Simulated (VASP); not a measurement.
# PbSe (Cmcm) in VASP: further runs

The runs below take PbSe through single point, with r2SCAN.

Everything below comes from runs of VASP 6.6.1. Logs are shortened: lines on timing, memory, paths and dates and some standing lists are left out, and cuts for length are marked.

## 1. The cell of the first run

The structure is orthorhombic, space group Cmcm (No. 63). Conventional cell: a = 4.385 Å, b = 12.482 Å, c = 4.528 Å, α = 90.00°, β = 90.00°, γ = 90.00°. Within 3.8 Å of Pb (site symmetry m2m) lie 5 Se at 2.87 to 3.15 Å. Within 3.8 Å of Se (site symmetry m2m) lie 5 Pb at 2.87 to 3.15 Å.

## 2. Single point, r2SCAN

The input, POSCAR:

```
PbSe
1.0
    2.1925239484     -6.2411121479      0.0000000000
    2.1925239484      6.2411121479      0.0000000000
    0.0000000000      0.0000000000      4.5282471301
Pb Se
2 2
Direct
    0.6317607300      0.3682392700      0.7500000000
    0.3682392700      0.6317607300      0.2500000000
    0.8612899600      0.1387100400      0.7500000000
    0.1387100400      0.8612899600      0.2500000000
```

The input, INCAR.step1:

```
PREC     = Accurate       # precision mode
ENCUT    = 520            # plane-wave cutoff, eV
ISMEAR   = 0              # smearing method
SIGMA    = 0.01           # smearing width, eV
LREAL    = False          # projectors in reciprocal space
LASPH    = True           # aspherical terms in the spheres
NELM     = 80             # most SCF steps
NBANDS   = 28             # bands
GGA      = PE             # functional
ALGO     = Normal         # electronic algorithm
EDIFF    = 1E-4           # SCF threshold, eV
LWAVE    = True           # write WAVECAR
LCHARG   = False          # write CHGCAR
```

The input, INCAR.step2:

```
PREC     = Accurate       # precision mode
ENCUT    = 520            # plane-wave cutoff, eV
EDIFF    = 1E-7           # SCF threshold, eV
ISMEAR   = 0              # smearing method
SIGMA    = 0.01           # smearing width, eV
LREAL    = False          # projectors in reciprocal space
LASPH    = True           # aspherical terms in the spheres
NELM     = 80             # most SCF steps
ALGO     = Normal         # electronic algorithm
ISIF     = 2              # what is computed and relaxed
LWAVE    = False          # write WAVECAR
LCHARG   = False          # write CHGCAR
METAGGA  = R2SCAN         # meta-GGA
LMIXTAU  = True         
NBANDS   = 28             # bands
ISTART   = 1
```

The input, KPOINTS:

```
Automatic mesh
0
Gamma
  6 6 4
```

Potentials or basis: VASP PAW PBE potentials, release 64 (Pb_d, Se).

The run is started by

```console
$ cat potpaw_PBE.64/Pb_d/POTCAR potpaw_PBE.64/Se/POTCAR > POTCAR
$ cp INCAR.step1 INCAR
$ mpirun -np 1 vasp_std > vasp.out
$ cp INCAR.step2 INCAR
$ mpirun -np 1 vasp_std > vasp.out
```

OUTCAR:

```text
PREC = Accurate
   ENCUT = 520
   EDIFF = 1E-7
   ISMEAR = 0
   LREAL = False
   LASPH = True
   NELM = 80
   ISIF = 2
   METAGGA = R2SCAN
   ISTART = 1

 ion  position               nearest neighbor table
   1  0.632  0.368  0.750-   3 2.87   4 3.15   4 3.15   4 3.15   4 3.15   2 3.99   2 3.99
   2  0.368  0.632  0.250-   4 2.87   3 3.15   3 3.15   3 3.15   3 3.15   1 3.99   1 3.99
   3  0.861  0.139  0.750-   1 2.87   2 3.15   2 3.15   2 3.15   2 3.15
   4  0.139  0.861  0.250-   2 2.87   1 3.15   1 3.15   1 3.15   1 3.15

  LATTYP: Found a base centered orthorhombic cell.
 ALAT       =     4.3850478968
 B/A-ratio  =     2.8465422932
 C/A-ratio  =     1.0326562529

  Lattice vectors:

 A1 = (   2.1925239484,  -6.2411121479,   0.0000000000)
 A2 = (   2.1925239484,   6.2411121479,   0.0000000000)
 A3 = (   0.0000000000,   0.0000000000,   4.5282471301)

Analysis of symmetry for initial positions (statically):
=====================================================================
 Subroutine PRICEL returns:
 Original cell was already a primitive cell.

 Routine SETGRP: Setting up the symmetry group for a
 base centered orthorhombic supercell.

 Subroutine GETGRP returns: Found  8 space group operations
 (whereof  4 operations were pure point group operations)
 out of a pool of  8 trial point group operations.

The static configuration has the point symmetry C_2h.
 The point group associated with its full space group is D_2h.

Analysis of symmetry for dynamics (positions and initial velocities):
=====================================================================
 Subroutine PRICEL returns:
 Original cell was already a primitive cell.

 Routine SETGRP: Setting up the symmetry group for a
 base centered orthorhombic supercell.

 Subroutine GETGRP returns: Found  8 space group operations
 (whereof  4 operations were pure point group operations)
 out of a pool of  8 trial point group operations.

The dynamic configuration has the point symmetry C_2h.
 The point group associated with its full space group is D_2h.

 Subroutine INISYM returns: Found  8 space group operations
 (whereof  4 operations are pure point group operations),
 and found     1 'primitive' translations

----------------------------------------------------------------------------------------

                                     Primitive cell

  volume of cell :     123.9271

  direct lattice vectors                    reciprocal lattice vectors
     2.192523948 -6.241112148  0.000000000     0.228047680 -0.080113927  0.000000000
     2.192523948  6.241112148  0.000000000     0.228047680  0.080113927  0.000000000
     0.000000000  0.000000000  4.528247130     0.000000000  0.000000000  0.220836004

  length of vectors
     6.615031527  6.615031527  4.528247130     0.241710541  0.241710541  0.220836004

  position of ions in fractional coordinates (direct lattice)
     0.631760730  0.368239270  0.750000000
     0.368239270  0.631760730  0.250000000
     0.861289960  0.138710040  0.750000000
     0.138710040  0.861289960  0.250000000

  ion indices of the primitive-cell ions
   primitive index   ion index
                 1           1
                 2           2
                 3           3
                 4           4

----------------------------------------------------------------------------------------

 KPOINTS: Automatic mesh

Automatic generation of k-mesh.
 Grid dimensions read from file:
 generate k-points for:    6    6    4

 Generating k-lattice:

  Cartesian coordinates                     Fractional coordinates (reciprocal lattice)
     0.038007947 -0.013352321  0.000000000     0.166666667  0.000000000  0.000000000
     0.038007947  0.013352321  0.000000000     0.000000000  0.166666667  0.000000000
     0.000000000  0.000000000  0.055209001     0.000000000  0.000000000  0.250000000

  Length of vectors
     0.040285090  0.040285090  0.055209001

  Shift w.r.t. Gamma in fractional coordinates (k-lattice)
     0.000000000  0.000000000  0.000000000

 Subroutine IBZKPT returns following result:
 ===========================================

 Found     39 irreducible k-points:

 Following reciprocal coordinates:
            Coordinates               Weight
  0.000000  0.000000  0.000000      1.000000
  0.166667  0.000000  0.000000      4.000000
  0.333333  0.000000  0.000000      4.000000
  0.500000  0.000000  0.000000      2.000000
  0.166667  0.166667  0.000000      2.000000
  0.333333  0.166667  0.000000      4.000000
[... 16 lines left out ...]
  0.333333  0.333333  0.250000      4.000000
  0.500000  0.333333  0.250000      8.000000
 [... further k-points ...]
   k-points           NKPTS =     39   k-points in BZ     NKDIM =     39   number of bands    NBANDS=     28
   number of dos      NEDOS =    301   number of ions     NIONS =      4
   total plane-waves  NPLWV =  90000
   dimension x,y,z NGX =    50 NGY =   50 NGZ =   36
   dimension x,y,z NGXF=   100 NGYF=  100 NGZF=   72
   ions per type =               2   2
   NGX,Y,Z   is equivalent  to a cutoff of  12.57, 12.57, 13.22 a.u.
   NGXF,Y,Z  is equivalent  to a cutoff of  25.13, 25.13, 26.43 a.u.
 SYSTEM =  unknown system
   PREC   = accura    normal or accurate (medium, high low for compatibility)
   ISTART =      1    job   : 0-new  1-cont  2-samecut
   ICHARG =      0    charge: 1-file 2-atom 10-const
   ISPIN  =      1    spin polarized calculation?
   LNONCOLLINEAR =      F non collinear calculations
   LSORBIT =      F    spin-orbit coupling
   LASPH  =      T    aspherical Exc in radial PAW
   ENCUT  =  520.0 eV  38.22 Ry    6.18 a.u.  12.30 12.30  8.42*2*pi/ulx,y,z
   NELM   =     80;   NELMIN=  2; NELMDL=  0     # of ELM steps
   EDIFF  = 0.1E-06   stopping-criterion for ELM
   LREAL  =      F    real-space projection
   EDIFFG = 0.1E-05   stopping-criterion for IOM
   NSW    =      0    number of steps for IOM
   IBRION =     -1    ionic relax: 0-MD 1-quasi-New 2-CG
   NFREE  =      0    steps in history (QN), initial steepest desc. (CG)
   ISIF   =      2    stress and relaxation
   ISYM   =      2    0-nonsym 1-usesym 2-fastsym
   POTIM  = 0.5000    time-step for ionic-motion
   TEBEG  =    0.0;   TEEND  =   0.0 temperature during run
   PSTRESS=    0.0 pullay stress
   NELECT =      40.0000    total number of electrons
   NUPDOWN=      -1.0000    fix difference up-down
   EMIN   =  10.00;   EMAX   =-10.00  energy-range for DOS
   EFERMI =   0.00;   METHOD = LEGACY
   ISMEAR =     0;   SIGMA  =   0.01  broadening in eV -4-tet -1-fermi 0-gaus
   EFERMI_NEDOS =   21; number of points for ismear=-14 and -15
   IALGO  =     38    algorithm
   IMIX   =      4    mixing-type and parameters
     AMIX     =   0.40;   BMIX     =  1.00
     AMIX_MAG =   1.60;   BMIX_MAG =  1.00
  volume/ion in A,a.u.               =      30.98       209.08
  Fermi-wavevector in a.u.,A,eV,Ry     =   1.122982  2.122128 17.158142  1.261088
  Thomas-Fermi vector in A             =   2.259645
   LORBIT       =      0    0 simple, 1 ext, 2 COOP (PROOUT), +10 PAW based schemes
   METAGGA = R2SCAN    functional components
   LHFCALC =     F    Hartree Fock is set to
   AEXX    =    0.0000 exact exchange contribution
   IVDW    =     0    specifies the selected vdW correction
   LEPSILON=     F    determine dielectric tensor
   LRPA    =     F    only Hartree local field effects (RPA)
 non-spin polarized calculation
 Gauss-broadening in eV      SIGMA  =   0.01
  energy-cutoff  :      520.00
  volume of cell :      123.93
 maximum number of plane-waves:      3363
 NGX is ok and might be reduce to    50

 number of electron      40.0000001 magnetization

 Free energy of the ion-electron system (eV)
  ---------------------------------------------------
  ext. energy  EPLUGINS =         0.00000000
  ---------------------------------------------------
  free energy    TOTEN  =      -143.68277408 eV

  energy without entropy =     -143.68277408  energy(sigma->0) =     -143.68277408

 E-fermi :   3.5332     XC(G=0):  -9.6803

 val. band max:        3.4635990849   @ k =   0.0000   0.0000   0.5000
 cond. band min:       4.9592728594   @ k =   0.5000   0.5000   0.0000
 fundamental gap:      1.4956737745
 Fermi energy:         3.5331998528

 k-point     1 :       0.0000    0.0000    0.0000
  band No.  band energies     occupation
      1     -13.5036      2.00000
      2     -13.4446      2.00000
      3     -13.4422      2.00000
      4     -13.4333      2.00000
      5     -13.4215      2.00000
      6     -13.4154      2.00000
[... 20 lines left out ...]
     27       9.2312      0.00000
     28      10.8996      0.00000

 k-point     2 :       0.1667    0.0000    0.0000
  band No.  band energies     occupation
      1     -13.4931      2.00000
      2     -13.4407      2.00000
      3     -13.4337      2.00000
      4     -13.4332      2.00000
      5     -13.4267      2.00000
      6     -13.4171      2.00000
[... 20 lines left out ...]
     27       9.8712      0.00000
     28      11.2455      0.00000

 k-point     3 :       0.3333    0.0000    0.0000
  band No.  band energies     occupation
      1     -13.4693      2.00000
      2     -13.4390      2.00000
      3     -13.4372      2.00000
      4     -13.4337      2.00000
      5     -13.4225      2.00000
      6     -13.4169      2.00000
[... 20 lines left out ...]
     27      11.5929      0.00000
     28      11.9557      0.00000

 k-point     4 :       0.5000    0.0000    0.0000
  band No.  band energies     occupation
      1     -13.4492      2.00000
      2     -13.4432      2.00000
      3     -13.4420      2.00000
      4     -13.4417      2.00000
      5     -13.4215      2.00000
      6     -13.4148      2.00000
[... 578 lines left out ...]
     27      10.1808      0.00000
     28      11.8081      0.00000

 k-point    23 :       0.3333    0.3333    0.2500
  band No.  band energies     occupation
      1     -13.4820      2.00000
      2     -13.4663      2.00000
      3     -13.4323      2.00000
      4     -13.4254      2.00000
      5     -13.4168      2.00000
      6     -13.4167      2.00000
[... 20 lines left out ...]
     27      10.6056      0.00000
     28      11.0027      0.00000

 k-point    24 :       0.5000    0.3333    0.2500
  band No.  band energies     occupation
      1     -13.4821      2.00000
      2     -13.4445      2.00000
      3     -13.4321      2.00000
      4     -13.4303      2.00000
      5     -13.4238      2.00000
      6     -13.4210      2.00000
[... 20 lines left out ...]
     27      10.9469      0.00000
     28      11.4063      0.00000

 [... further k-points ...]

------------------------ aborting loop because EDIFF is reached ----------------------------------------

  FORCE on cell =-STRESS in cart. coord.  units (eV):
  Direction    XX          YY          ZZ          XY          YZ          ZX
  --------------------------------------------------------------------------------------
  -------------------------------------------------------------------------------------
  Total       -1.8293958     -1.8591244     -1.8163840      0.0000000      0.0000000      0.0000000
  in kB      -23.6511260    -24.0354683    -23.4829040      0.0000000      0.0000000      0.0000000
  external PRESSURE =     -23.7231661 kB  Pullay stress =       0.0000000 kB

 VOLUME and BASIS-vectors are now :
 -----------------------------------------------------------------------------
  energy-cutoff  :      520.00
  volume of cell :      123.93
      direct lattice vectors                 reciprocal lattice vectors
     2.192523948 -6.241112148  0.000000000     0.228047680 -0.080113927  0.000000000
     2.192523948  6.241112148  0.000000000     0.228047680  0.080113927  0.000000000
     0.000000000  0.000000000  4.528247130     0.000000000  0.000000000  0.220836004

 POSITION                                       TOTAL-FORCE (eV/Angst)
 -----------------------------------------------------------------------------------
      2.19252     -1.64467      3.39619         0.000000     -0.268331      0.000000
      2.19252      1.64467      1.13206         0.000000      0.268331      0.000000
      2.19252     -4.50970      3.39619         0.000000      0.205324     -0.000000
      2.19252      4.50970      1.13206         0.000000     -0.205324      0.000000
 -----------------------------------------------------------------------------------
    total drift:                               -0.000000     -0.000000     -0.000000

  FREE ENERGIE OF THE ION-ELECTRON SYSTEM (eV)
  ---------------------------------------------------
  free  energy   TOTEN  =      -143.6827740821 eV

  energy  without entropy=     -143.6827740821  energy(sigma->0) =     -143.68277408
```

Wall time 11 min (1 thread of Intel Xeon Platinum 8488C (Sapphire Rapids), shared host); peak memory 0.39 GiB.

What came out:

| Property | Result |
| --- | --- |
| Free energy | -143.6828 eV |
| Pressure | -2.4 GPa |
| Largest force | 0.268 eV/Å |
| Band gap on the k mesh | 1.50 eV (least direct gap 1.75 eV) |

Forces in eV/Å, atoms in the order of the input:
```
Pb   0.000 -0.268  0.000
Pb   0.000  0.268  0.000
Se   0.000  0.205  0.000
Se   0.000 -0.205  0.000
```

Caveat: the PAW data sets were made with another functional, which shifts forces and pressure a little; spin-orbit coupling is left out, which moves the levels of the heavy elements.

## 3. Single point, r2SCAN

This run uses another cell than the first one, of 31.77 Å³/atom.

The input, POSCAR:

```
PbSe
1.0
    2.2108722822     -6.2933414560      0.0000000000
    2.2108722822      6.2933414560      0.0000000000
    0.0000000000      0.0000000000      4.5661421733
Pb Se
2 2
Direct
    0.6317607300      0.3682392700      0.7500000000
    0.3682392700      0.6317607300      0.2500000000
    0.8612899600      0.1387100400      0.7500000000
    0.1387100400      0.8612899600      0.2500000000
```

The input, INCAR.step1:

```
  ALGO = Normal
  EDIFF = 1E-4
  ENCUT = 520
  GGA = PE
  ISMEAR = 0
  LASPH = True
  LCHARG = False
  LREAL = False
  LWAVE = True
  NBANDS = 28
  NELM = 60
  PREC = Accurate
  SIGMA = 0.01
```

The input, INCAR.step2:

```
  ALGO = Normal
  EDIFF = 1E-6
  ENCUT = 520
  ISIF = 2
  ISMEAR = 0
  ISTART = 1
  LASPH = True
  LCHARG = True
  LELF = True
  LMIXTAU = True
  LREAL = False
  LVHAR = True
  LWAVE = False
  METAGGA = R2SCAN
  NBANDS = 28
  NELM = 60
  PREC = Accurate
  SIGMA = 0.01
```

The input, KPOINTS:

```
k-points
0
Gamma
  6 6 4
```

Potentials or basis: VASP PAW PBE potentials, release 64 (Pb_d, Se).

The run is started by

```console
$ cat potpaw_PBE.64/Pb_d/POTCAR potpaw_PBE.64/Se/POTCAR > POTCAR
$ cp INCAR.step1 INCAR
$ mpirun -np 1 vasp_std > vasp.out
$ cp INCAR.step2 INCAR
$ mpirun -np 1 vasp_std > vasp.out
```

It took 10 min on 1 thread of Intel Xeon Platinum 8488C (Sapphire Rapids), shared host; peak memory 0.39 GiB.

Results (log left out):

```yaml
Free_energy: -143.6279 eV
Pressure: -3.3 GPa
Largest_force: 0.380 eV/Å
Band_gap_on_the_k_mesh: 1.52 eV (least direct gap 1.73 eV)
```

Forces in eV/Å, atoms in the order of the input:
```
Pb   0.000 -0.380  0.000
Pb   0.000  0.380  0.000
Se   0.000  0.282  0.000
Se   0.000 -0.282  0.000
```

Levels at points of the mesh, in eV from the valence-band top:
```tsv
k point	band 16	band 17	band 18	band 19	band 20	band 21	band 22	band 23	band 24	band 25
(0.00, 0.00, 0.00)	-2.46	-1.86	-1.29	-1.07	-0.28	4.72	4.89	4.99	5.46	5.48
(0.50, 0.00, 0.00)	-1.55	-0.99	-0.73	-0.40	-0.13	1.91	2.01	2.24	2.95	3.05
(0.50, 0.50, 0.00)	-2.11	-1.56	-1.53	-0.89	-0.42	1.52	4.51	4.77	5.11	5.28
(0.00, 0.00, 0.50)	-2.27	-0.71	-0.71	0.00	0.00	1.96	1.96	2.74	2.74	5.02
(0.50, 0.00, 0.50)	-3.64	-2.65	-2.65	-1.10	-1.10	3.53	3.53	5.59	5.59	6.38
(0.50, 0.50, 0.50)	-0.84	-0.81	-0.81	-0.23	-0.23	1.61	1.61	3.13	3.13	3.46
```

Caveat: the cell stands under tension; the PAW data sets were made with another functional, which shifts forces and pressure a little; spin-orbit coupling is left out, which moves the levels of the heavy elements.
